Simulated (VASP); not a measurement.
# Pd (Fm-3m) in VASP: single point with PBE

Aim: the single point of Pd with PBE.

All numbers are computed with VASP 6.6.1; they aren't measurements. Logs are shortened: lines on timing, memory, paths and dates and some standing lists are left out, and cuts for length are marked.

### 1 The cell of the first run

It takes space group Fm-3m (No. 225, cubic). Conventional cell: a = 3.942 Å, b = 3.942 Å, c = 3.942 Å, α = 90.00°, β = 90.00°, γ = 90.00°. Pd (site symmetry m-3m) has 12 Pd at 2.79 Å within 3.7 Å.

### 2 Single point, PBE

INCAR

```
PREC = Accurate
ENCUT = 500
EDIFF = 1E-6
ISMEAR = 0
SIGMA = 0.1
LREAL = F
LASPH = T
NELM = 120
ALGO = Normal
ISIF = 2
LWAVE = F
LCHARG = F
GGA = PE
NBANDS = 11
ISYM = 0
GGA_COMPAT = F
```

KPOINTS

```
regular mesh
0
Gamma
  12 12 17
```

POSCAR

```
Pd
1.0
    2.7876806225      0.0000000000      0.0000000000
    0.0000000000      2.7876806225      0.0000000000
    1.3938403112      1.3938403112      1.9711878719
Pd
1
Direct
    0.0000000000      0.0000000000      0.0000000000
```

Potentials or basis: VASP PAW PBE potentials, release 64 (Pd).

On the command line:

```console
> cat potpaw_PBE.64/Pd/POTCAR > POTCAR
> mpirun -np 1 vasp_std > vasp.out
```

OUTCAR:

```text
PREC = Accurate
   ENCUT = 500
   EDIFF = 1E-6
   ISMEAR = 0
   LREAL = F
   LASPH = T
   NELM = 120
   ISIF = 2
   GGA = PE
   ISYM = 0

 ion  position               nearest neighbor table
   1  0.000  0.000  0.000-

IMPORTANT INFORMATION: All symmetrisations will be switched off!
NOSYMM: (Re-)initialisation of all symmetry stuff for point group C_1.

----------------------------------------------------------------------------------------

                                     Primitive cell

  volume of cell :      15.3184

  direct lattice vectors                    reciprocal lattice vectors
     2.787680622  0.000000000  0.000000000     0.358721150  0.000000000 -0.253654158
     0.000000000  2.787680622  0.000000000     0.000000000  0.358721150 -0.253654158
     1.393840311  1.393840311  1.971187872     0.000000000  0.000000000  0.507308316

  length of vectors
     2.787680622  2.787680622  2.787680622     0.439341889  0.439341889  0.507308316

  position of ions in fractional coordinates (direct lattice)
     0.000000000  0.000000000  0.000000000

  ion indices of the primitive-cell ions
   primitive index   ion index
                 1           1

----------------------------------------------------------------------------------------

 KPOINTS: regular mesh

Automatic generation of k-mesh.
 Grid dimensions read from file:
 generate k-points for:   12   12   17

 Generating k-lattice:

  Cartesian coordinates                     Fractional coordinates (reciprocal lattice)
     0.029893429  0.000000000 -0.021137847     0.083333333  0.000000000  0.000000000
     0.000000000  0.029893429 -0.021137847     0.000000000  0.083333333  0.000000000
     0.000000000  0.000000000  0.029841666     0.000000000  0.000000000  0.058823529

  Length of vectors
     0.036611824  0.036611824  0.029841666

  Shift w.r.t. Gamma in fractional coordinates (k-lattice)
     0.000000000  0.000000000  0.000000000

 -----------------------------------------------------------------------------
|                                                                             |
|           W    W    AA    RRRRR   N    N  II  N    N   GGGG   !!!           |
|           W    W   A  A   R    R  NN   N  II  NN   N  G    G  !!!           |
|           W    W  A    A  R    R  N N  N  II  N N  N  G       !!!           |
|           W WW W  AAAAAA  RRRRR   N  N N  II  N  N N  G  GGG   !            |
|           WW  WW  A    A  R   R   N   NN  II  N   NN  G    G                |
|           W    W  A    A  R    R  N    N  II  N    N   GGGG   !!!           |
|                                                                             |
|     Your reciprocal lattice and k-lattice belong to different lattice       |
|     classes:                                                                |
|                                                                             |
|        The reciprocal lattice is body-centered cubic,                       |
|        whereas your k-lattice is base-centered monoclinic.                  |
|                                                                             |
|     Results are often still useful ...                                      |
|                                                                             |
 -----------------------------------------------------------------------------

 WARNING: IBZKPT: internal override: KBLOWUP is changed to .FALSE.
      ... skipping the blow-up phase ...

 Subroutine IBZKPT returns following result:
 ===========================================

 Found   1226 irreducible k-points:

 Following reciprocal coordinates:
            Coordinates               Weight
  0.000000  0.000000  0.000000      1.000000
  0.083333  0.000000 -0.000000      2.000000
  0.166667  0.000000 -0.000000      2.000000
  0.250000  0.000000 -0.000000      2.000000
  0.333333  0.000000 -0.000000      2.000000
  0.416667  0.000000 -0.000000      2.000000
[... 16 lines left out ...]
  0.250000  0.166667 -0.000000      2.000000
  0.333333  0.166667 -0.000000      2.000000
 [... further k-points ...]
   k-points           NKPTS =   1226   k-points in BZ     NKDIM =   1226   number of bands    NBANDS=     11
   number of dos      NEDOS =    301   number of ions     NIONS =      1
   total plane-waves  NPLWV =   8000
   dimension x,y,z NGX =    20 NGY =   20 NGZ =   20
   dimension x,y,z NGXF=    40 NGYF=   40 NGZF=   40
   ions per type =               1
   NGX,Y,Z   is equivalent  to a cutoff of  11.93, 11.93, 11.93 a.u.
   NGXF,Y,Z  is equivalent  to a cutoff of  23.85, 23.85, 23.85 a.u.
 SYSTEM =  unknown system
   PREC   = accura    normal or accurate (medium, high low for compatibility)
   ISTART =      0    job   : 0-new  1-cont  2-samecut
   ICHARG =      2    charge: 1-file 2-atom 10-const
   ISPIN  =      1    spin polarized calculation?
   LNONCOLLINEAR =      F non collinear calculations
   LSORBIT =      F    spin-orbit coupling
   LASPH  =      T    aspherical Exc in radial PAW
   ENCUT  =  500.0 eV  36.75 Ry    6.06 a.u.   5.08  5.08  5.08*2*pi/ulx,y,z
   NELM   =    120;   NELMIN=  2; NELMDL= -5     # of ELM steps
   EDIFF  = 0.1E-05   stopping-criterion for ELM
   LREAL  =      F    real-space projection
   EDIFFG = 0.1E-04   stopping-criterion for IOM
   NSW    =      0    number of steps for IOM
   IBRION =     -1    ionic relax: 0-MD 1-quasi-New 2-CG
   NFREE  =      0    steps in history (QN), initial steepest desc. (CG)
   ISIF   =      2    stress and relaxation
   ISYM   =      0    0-nonsym 1-usesym 2-fastsym
   POTIM  = 0.5000    time-step for ionic-motion
   TEBEG  =    0.0;   TEEND  =   0.0 temperature during run
   PSTRESS=    0.0 pullay stress
   NELECT =      10.0000    total number of electrons
   NUPDOWN=      -1.0000    fix difference up-down
   EMIN   =  10.00;   EMAX   =-10.00  energy-range for DOS
   EFERMI =   0.00;   METHOD = LEGACY
   ISMEAR =     0;   SIGMA  =   0.10  broadening in eV -4-tet -1-fermi 0-gaus
   EFERMI_NEDOS =   21; number of points for ismear=-14 and -15
   IALGO  =     38    algorithm
   IMIX   =      4    mixing-type and parameters
     AMIX     =   0.40;   BMIX     =  1.00
     AMIX_MAG =   1.60;   BMIX_MAG =  1.00
  volume/ion in A,a.u.               =      15.32       103.37
  Fermi-wavevector in a.u.,A,eV,Ry     =   1.420158  2.683710 27.440912  2.016850
  Thomas-Fermi vector in A             =   2.541103
   LORBIT       =      0    0 simple, 1 ext, 2 COOP (PROOUT), +10 PAW based schemes
   GGA     = PE    functional components
   LHFCALC =     F    Hartree Fock is set to
   AEXX    =    0.0000 exact exchange contribution
   IVDW    =     0    specifies the selected vdW correction
   LEPSILON=     F    determine dielectric tensor
   LRPA    =     F    only Hartree local field effects (RPA)
 non-spin polarized calculation
 Gauss-broadening in eV      SIGMA  =   0.10
  energy-cutoff  :      500.00
  volume of cell :       15.32
 maximum number of plane-waves:       399
   NGX = 11   NGY = 11   NGZ = 11

 number of electron      10.0000000 magnetization

 number of electron       9.9999995 magnetization

 Free energy of the ion-electron system (eV)
  ---------------------------------------------------
  ext. energy  EPLUGINS =         0.00000000
  ---------------------------------------------------
  free energy    TOTEN  =        -5.22235061 eV

  energy without entropy =       -5.20847791  energy(sigma->0) =       -5.21541426

 E-fermi :   9.1446     XC(G=0): -12.9503

 val. band max:        9.1434155308   @ k =   0.1667   0.2500   0.3529
 cond. band min:       9.1466020249   @ k =  -0.4167   0.4167   0.3529
 fundamental gap:      0.0031864941
 Fermi energy:         9.1446451729

 k-point     1 :       0.0000    0.0000    0.0000
  band No.  band energies     occupation
      1       2.3072      2.00000
      2       6.4821      2.00000
      3       6.4841      2.00000
      4       6.4862      2.00000
      5       7.9974      2.00000
      6       7.9982      2.00000
      7      26.3250      0.00000
      8      30.8861      0.00000
      9      30.8877      0.00000
     10      30.8892      0.00000
     11      35.4731      0.00000

 k-point     2 :       0.0833    0.0000   -0.0000
  band No.  band energies     occupation
      1       2.5494      2.00000
      2       6.4038      2.00000
      3       6.5633      2.00000
      4       6.5657      2.00000
      5       7.9615      2.00000
      6       7.9624      2.00000
      7      26.5454      0.00000
      8      29.3969      0.00000
      9      31.1454      0.00000
     10      31.1472      0.00000
     11      35.6272      0.00000

 k-point     3 :       0.1667    0.0000   -0.0000
  band No.  band energies     occupation
      1       3.2078      2.00000
      2       6.2657      2.00000
      3       6.7258      2.00000
      4       6.7280      2.00000
      5       7.9385      2.00000
      6       7.9398      2.00000
      7      26.1514      0.00000
      8      27.5600      0.00000
      9      31.8030      0.00000
     10      31.8045      0.00000
     11      34.9916      0.00000

 k-point     4 :       0.2500    0.0000   -0.0000
  band No.  band energies     occupation
      1       3.9563      2.00000
      2       6.4598      2.00000
      3       6.7608      2.00000
      4       6.7624      2.00000
      5       8.1410      2.00000
      6       8.1426      2.00000
      7      23.3697      0.00000
      8      27.2902      0.00000
      9      32.2967      0.00000
     10      32.2969      0.00000
     11      34.6084      0.00000
[... 239 lines left out ...]
 k-point    22 :       0.1667    0.1667   -0.0000
  band No.  band energies     occupation
      1       4.4342      2.00000
      2       5.8816      2.00000
      3       6.7516      2.00000
      4       7.2175      2.00000
      5       7.4316      2.00000
      6       8.9792      1.98073
      7      24.5693      0.00000
      8      25.3964      0.00000
      9      30.6604      0.00000
     10      31.0670      0.00000
     11      34.1081      0.00000

 k-point    23 :       0.2500    0.1667   -0.0000
  band No.  band energies     occupation
      1       4.9385      2.00000
      2       6.0844      2.00000
      3       6.5600      2.00000
      4       7.1401      2.00000
      5       7.8115      2.00000
      6       9.9712      0.00000
      7      21.8596      0.00000
      8      24.6705      0.00000
      9      29.0055      0.00000
     10      32.5401      0.00000
     11      32.7860      0.00000

 k-point    24 :       0.3333    0.1667   -0.0000
  band No.  band energies     occupation
      1       4.8624      2.00000
      2       6.1833      2.00000
      3       6.9760      2.00000
      4       6.9914      2.00000
      5       8.4097      2.00000
      6      11.2829      0.00000
      7      18.8477      0.00000
      8      24.4949      0.00000
      9      28.0365      0.00000
     10      30.3765      0.00000
     11      34.8347      0.00000

 [... further k-points ...]

------------------------ aborting loop because EDIFF is reached ----------------------------------------

  FORCE on cell =-STRESS in cart. coord.  units (eV):
  Direction    XX          YY          ZZ          XY          YZ          ZX
  --------------------------------------------------------------------------------------
  -------------------------------------------------------------------------------------
  Total       -0.0083569     -0.0083589     -0.0384747      0.0082066      0.0061989      0.0061982
  in kB       -0.8740594     -0.8742709     -4.0241228      0.8583359      0.6483561      0.6482822
  external PRESSURE =      -1.9241510 kB  Pullay stress =       0.0000000 kB

 VOLUME and BASIS-vectors are now :
 -----------------------------------------------------------------------------
  energy-cutoff  :      500.00
  volume of cell :       15.32
      direct lattice vectors                 reciprocal lattice vectors
     2.787680622  0.000000000  0.000000000     0.358721150  0.000000000 -0.253654158
     0.000000000  2.787680622  0.000000000     0.000000000  0.358721150 -0.253654158
     1.393840311  1.393840311  1.971187872     0.000000000  0.000000000  0.507308316

 POSITION                                       TOTAL-FORCE (eV/Angst)
 -----------------------------------------------------------------------------------
      0.00000      0.00000      0.00000         0.000000      0.000000      0.000000
 -----------------------------------------------------------------------------------
    total drift:                                0.000000      0.000000      0.000000

  FREE ENERGIE OF THE ION-ELECTRON SYSTEM (eV)
  ---------------------------------------------------
  free  energy   TOTEN  =        -5.2223506065 eV

  energy  without entropy=       -5.2084779120  energy(sigma->0) =       -5.21541426
```

Wall time 2.1 min (1 thread of Intel Xeon 8481C, shared host); peak memory 0.29 GiB.

What came out:

* Free energy: -5.2224 eV
* Pressure: -0.2 GPa
* Band gap on the k mesh: zero (bands 5 and 6 overlap by 1.49 eV)
